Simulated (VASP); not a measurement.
# P (P2/m) in VASP: a series of runs, part 2 of 2

VASP 6.6.1. Earlier steps stand in the parts before.

## (3) Single point, LDA

The input, INCAR:

```
SYSTEM = P
PREC = Accurate
ENCUT = 500
EDIFF = 1E-6
ISMEAR = -1
SIGMA = 0.1
LREAL = .FALSE.
LASPH = .TRUE.
NELM = 120
ALGO = Normal
ISIF = 2
LWAVE = .FALSE.
LCHARG = .FALSE.
NBANDS = 12
GGA_COMPAT = .FALSE.
```

The input, KPOINTS:

```
regular mesh
0
G
  13 13 7
  0 0 0
```

The input, POSCAR:

```
P
1.0
    2.4246941115      0.0000000000      0.0000000000
    0.0000000000      2.4385351442      0.0000000000
   -0.0203144631      0.0000000000      4.8524328982
P
2
Direct
   -0.0000172359      0.0000000000      0.7473645381
    0.9999999700      0.0000000000      0.2505746400
```

Potentials or basis: VASP PAW LDA potentials, release 64 (P).

Command:

```console
$ cat potpaw_LDA.64/P/POTCAR > POTCAR
$ mpirun -np 1 vasp_std > vasp.out
```

OUTCAR:

```text
SYSTEM = P
   PREC = Accurate
   ENCUT = 500
   EDIFF = 1E-6
   ISMEAR = -1
   LREAL = .FALSE.
   LASPH = .TRUE.
   NELM = 120
   ISIF = 2

 ion  position               nearest neighbor table
   1  1.000  0.000  0.747-   2 2.41   2 2.44
   2  1.000  0.000  0.251-   1 2.41   1 2.44

  LATTYP: Found a simple monoclinic cell.
 ALAT       =     2.4246941115
 B/A-ratio  =     1.0057083624
 C/A-ratio  =     2.0012732318
 COS(beta)  =    -0.0041864124

  Lattice vectors:

 A1 = (   2.4246941115,   0.0000000000,   0.0000000000)
 A2 = (   0.0000000000,   2.4385351442,   0.0000000000)
 A3 = (  -0.0203144631,   0.0000000000,   4.8524328982)

Analysis of symmetry for initial positions (statically):
=====================================================================
 Subroutine PRICEL returns:
 Original cell was already a primitive cell.

 Routine SETGRP: Setting up the symmetry group for a
 simple monoclinic supercell.

 Subroutine GETGRP returns: Found  4 space group operations
 (whereof  2 operations were pure point group operations)
 out of a pool of  4 trial point group operations.

The static configuration has the point symmetry C_1h.
 The point group associated with its full space group is C_2h.

Analysis of symmetry for dynamics (positions and initial velocities):
=====================================================================
 Subroutine PRICEL returns:
 Original cell was already a primitive cell.

 Routine SETGRP: Setting up the symmetry group for a
 simple monoclinic supercell.

 Subroutine GETGRP returns: Found  4 space group operations
 (whereof  2 operations were pure point group operations)
 out of a pool of  4 trial point group operations.

The dynamic configuration has the point symmetry C_1h.
 The point group associated with its full space group is C_2h.

 Subroutine INISYM returns: Found  4 space group operations
 (whereof  2 operations are pure point group operations),
 and found     1 'primitive' translations

----------------------------------------------------------------------------------------

                                     Primitive cell

  volume of cell :      28.6910

  direct lattice vectors                    reciprocal lattice vectors
     2.424694112  0.000000000  0.000000000     0.412423157  0.000000000  0.001726589
     0.000000000  2.438535144  0.000000000     0.000000000  0.410082259  0.000000000
    -0.020314463  0.000000000  4.852432898     0.000000000  0.000000000  0.206082190

  length of vectors
     2.424694112  2.438535144  4.852475421     0.412426771  0.410082259  0.206082190

  position of ions in fractional coordinates (direct lattice)
     0.999982764  0.000000000  0.747364538
     0.999999970  0.000000000  0.250574640

  ion indices of the primitive-cell ions
   primitive index   ion index
                 1           1
                 2           2

----------------------------------------------------------------------------------------

 KPOINTS: regular mesh

[... 27 lines left out ...]
  0.230769  0.000000  0.000000      2.000000
  0.307692  0.000000  0.000000      2.000000
  0.384615  0.000000  0.000000      2.000000
[... 16 lines left out ...]
  0.076923  0.230769 -0.000000      4.000000
  0.153846  0.230769  0.000000      4.000000
 [... further k-points ...]
   k-points           NKPTS =    322   k-points in BZ     NKDIM =    322   number of bands    NBANDS=     12
   number of dos      NEDOS =    301   number of ions     NIONS =      2
   total plane-waves  NPLWV =  11664
   dimension x,y,z NGX =    18 NGY =   18 NGZ =   36
   dimension x,y,z NGXF=    36 NGYF=   36 NGZF=   72
   ions per type =               2
   NGX,Y,Z   is equivalent  to a cutoff of  12.34, 12.27, 12.33 a.u.
   NGXF,Y,Z  is equivalent  to a cutoff of  24.68, 24.54, 24.67 a.u.
 SYSTEM =  P
   PREC   = accura    normal or accurate (medium, high low for compatibility)
   ISTART =      0    job   : 0-new  1-cont  2-samecut
   ICHARG =      2    charge: 1-file 2-atom 10-const
   ISPIN  =      1    spin polarized calculation?
   LNONCOLLINEAR =      F non collinear calculations
   LSORBIT =      F    spin-orbit coupling
   LASPH  =      T    aspherical Exc in radial PAW
   ENCUT  =  500.0 eV  36.75 Ry    6.06 a.u.   4.42  4.45  8.85*2*pi/ulx,y,z
   NELM   =    120;   NELMIN=  2; NELMDL= -5     # of ELM steps
   EDIFF  = 0.1E-05   stopping-criterion for ELM
   LREAL  =      F    real-space projection
   EDIFFG = 0.1E-04   stopping-criterion for IOM
   NSW    =      0    number of steps for IOM
   IBRION =     -1    ionic relax: 0-MD 1-quasi-New 2-CG
   NFREE  =      0    steps in history (QN), initial steepest desc. (CG)
   ISIF   =      2    stress and relaxation
   ISYM   =      2    0-nonsym 1-usesym 2-fastsym
   POTIM  = 0.5000    time-step for ionic-motion
   TEBEG  =    0.0;   TEEND  =   0.0 temperature during run
   PSTRESS=    0.0 pullay stress
   NELECT =      10.0000    total number of electrons
   NUPDOWN=      -1.0000    fix difference up-down
   EMIN   =  10.00;   EMAX   =-10.00  energy-range for DOS
   EFERMI =   0.00;   METHOD = LEGACY
   ISMEAR =    -1;   SIGMA  =   0.10  broadening in eV -4-tet -1-fermi 0-gaus
   EFERMI_NEDOS =   21; number of points for ismear=-14 and -15
   IALGO  =     38    algorithm
   IMIX   =      4    mixing-type and parameters
     AMIX     =   0.40;   BMIX     =  1.00
     AMIX_MAG =   1.60;   BMIX_MAG =  1.00
  volume/ion in A,a.u.               =      14.35        96.81
  Fermi-wavevector in a.u.,A,eV,Ry     =   1.152107  2.177167 18.059715  1.327352
  Thomas-Fermi vector in A             =   2.288761
   LORBIT       =      0    0 simple, 1 ext, 2 COOP (PROOUT), +10 PAW based schemes
   GGA     = CA    functional components
   LHFCALC =     F    Hartree Fock is set to
   AEXX    =    0.0000 exact exchange contribution
   IVDW    =     0    specifies the selected vdW correction
   LEPSILON=     F    determine dielectric tensor
   LRPA    =     F    only Hartree local field effects (RPA)
 non-spin polarized calculation
  energy-cutoff  :      500.00
  volume of cell :       28.69
 maximum number of plane-waves:       745
 NGX is ok and might be reduce to    18

 number of electron      10.0000000 magnetization

 number of electron       9.9999996 magnetization

 Free energy of the ion-electron system (eV)
  ---------------------------------------------------
  ext. energy  EPLUGINS =         0.00000000
  ---------------------------------------------------
  free energy    TOTEN  =       -12.10700531 eV

  energy without entropy =      -12.08732237  energy(sigma->0) =      -12.09716384

 E-fermi :   9.8696     XC(G=0): -11.4551

 val. band max:        9.8555549246   @ k =   0.0000   0.1538   0.0000
 cond. band min:       9.8750636699   @ k =  -0.2308   0.0000   0.2857
 fundamental gap:      0.0195087453
 Fermi energy:         9.8695598541

 k-point     1 :       0.0000    0.0000    0.0000
  band No.  band energies     occupation
      1      -6.8061      2.00000
      2      -2.3762      2.00000
      3       1.0109      2.00000
      4      14.6858      0.00000
      5      14.8954      0.00000
      6      14.9328      0.00000
      7      16.5974      0.00000
      8      16.6663      0.00000
      9      17.5569      0.00000
     10      17.7888      0.00000
     11      19.2396      0.00000
     12      24.0408      0.00000
[... 331 lines left out ...]
 k-point    24 :       0.1538    0.2308    0.0000
  band No.  band energies     occupation
      1      -5.0607      2.00000
      2      -0.6223      2.00000
      3       2.5722      2.00000
      4       7.6459      2.00000
      5      11.0370      0.00002
      6      11.2248      0.00000
      7      15.2770      0.00000
      8      16.2402      0.00000
      9      16.8162      0.00000
     10      20.0556      0.00000
     11      20.3542      0.00000
     12      24.3489      0.00000

 [... further k-points ...]

------------------------ aborting loop because EDIFF is reached ----------------------------------------

  FORCE on cell =-STRESS in cart. coord.  units (eV):
  Direction    XX          YY          ZZ          XY          YZ          ZX
  --------------------------------------------------------------------------------------
  -------------------------------------------------------------------------------------
  Total       -0.4232307     -0.5757186     -0.2410641      0.0000000      0.0000000      0.0477449
  in kB      -23.6342741    -32.1495824    -13.4616268      0.0000000      0.0000000      2.6661970
  external PRESSURE =     -23.0818278 kB  Pullay stress =       0.0000000 kB

 VOLUME and BASIS-vectors are now :
 -----------------------------------------------------------------------------
  energy-cutoff  :      500.00
  volume of cell :       28.69
      direct lattice vectors                 reciprocal lattice vectors
     2.424694112  0.000000000  0.000000000     0.412423157  0.000000000  0.001726589
     0.000000000  2.438535144  0.000000000     0.000000000  0.410082259  0.000000000
    -0.020314463  0.000000000  4.852432898     0.000000000  0.000000000  0.206082190

 POSITION                                       TOTAL-FORCE (eV/Angst)
 -----------------------------------------------------------------------------------
      2.40947      0.00000      3.62654         0.000554      0.000000      0.037934
      2.41960      0.00000      1.21590        -0.000554      0.000000     -0.037934
 -----------------------------------------------------------------------------------
    total drift:                                0.000000      0.000000      0.000001

  FREE ENERGIE OF THE ION-ELECTRON SYSTEM (eV)
  ---------------------------------------------------
  free  energy   TOTEN  =       -12.1070053059 eV

  energy  without entropy=      -12.0873223677  energy(sigma->0) =      -12.09716384
```

stdout:

```text
POSCAR found type information on POSCAR P
 POSCAR found :  1 types and       2 ions
 scaLAPACK will be used
 LDA part: xc-table for (Slater(with rela. corr.)+CA(PZ))
 , standard interpolation
 POSCAR, INCAR and KPOINTS ok, starting setup
 FFT: planning ... GRIDC
 FFT: planning ... GRID_SOFT
 FFT: planning ... GRID
 WAVECAR not read
 entering main loop
```

Wall time 65 s (1 thread of Intel Xeon (Emerald Rapids), shared host); peak memory 0.18 GiB.

Results:

| Quantity | Value |
| --- | --- |
| Free energy | -12.1070 eV |
| Pressure | -2.3 GPa |
| Largest force | 0.038 eV/Å |
| Band gap on the k mesh | zero (bands 5 and 6 overlap by 9.11 eV) |

Forces in eV/Å, atoms in the order of the input:
```
P    0.001  0.000  0.038
P   -0.001  0.000 -0.038
```

Levels at points of the mesh, in eV from the Fermi level:
```csv
k point,band 1,band 2,band 3,band 4,band 5,band 6,band 7,band 8,band 9,band 10
"(0.00, 0.00, 0.00)",-16.68,-12.25,-8.86,4.82,5.03,5.06,6.73,6.80,7.69,7.92
```

## (4) Single point, LDA

The input, INCAR:

```
SYSTEM = P
  ALGO = Normal
  EDIFF = 1E-6
  ENCUT = 500
  GGA = CA
  GGA_COMPAT = .False.
  ISIF = 2
  ISMEAR = -1
  LASPH = .True.
  LCHARG = .False.
  LREAL = .False.
  LWAVE = .False.
  NBANDS = 12
  NELM = 120
  PREC = Accurate
  SIGMA = 0.1
```

The input, KPOINTS:

```
k-points
0
Gamma
  13 13 7
  0 0 0
```

Edit POSCAR of step 3 so:

```diff
@@ -8,3 +8,3 @@
 Direct
-   -0.0000172359      0.0000000000      0.7473645381
+    0.0000000300      0.0000000000      0.7494253600
     0.9999999700      0.0000000000      0.2505746400
```

Command:

```console
$ cat potpaw_LDA.64/P/POTCAR > POTCAR
$ mpirun -np 1 vasp_std > vasp.out
```

Run time: 55 s. Hardware: 1 thread of Intel Xeon (Emerald Rapids), shared host; peak memory 0.18 GiB.

The run converged. Its results:

```yaml
Free_energy: -12.1073 eV
Pressure: -2.3 GPa
Largest_force: 0.014 eV/Å
Band_gap_on_the_k_mesh: zero (bands 5 and 6 overlap by 9.11 eV)
```

Forces on the atoms (eV/Å):
```
P    0.000  0.000  0.014
P    0.000  0.000 -0.014
```

Stress tensor (GPa, compression positive):
```
-2.37  0.00  0.27
 0.00 -3.23  0.00
 0.27  0.00 -1.37
```

Levels at points of the mesh, in eV from the Fermi level:
```csv
k point,band 2,band 3,band 4,band 5,band 6,band 7,band 8,band 9
"(0.00, 0.00, 0.00)",-12.25,-8.86,4.82,5.03,5.06,6.73,6.80,7.69
```

## (5) Summary

```tsv
cell	gap on the mesh (eV)	pressure (GPa)	largest force (eV/Å)
as given, atomic positions A	none	-2.3	0.01
as given, atomic positions B	none	-2.3	0.04
as given, atomic positions C	none	-2.3	0.01
```

Alike in all rows: task single point; level LDA; potentials or basis VASP PAW LDA potentials, release 64 (P); no spin polarisation; k mesh 13 × 13 × 7; cutoff (eV) 500; smearing fermi-dirac 0.1 eV.

Total energies depend on the potentials used, so only differences within one code and one set of settings carry meaning.
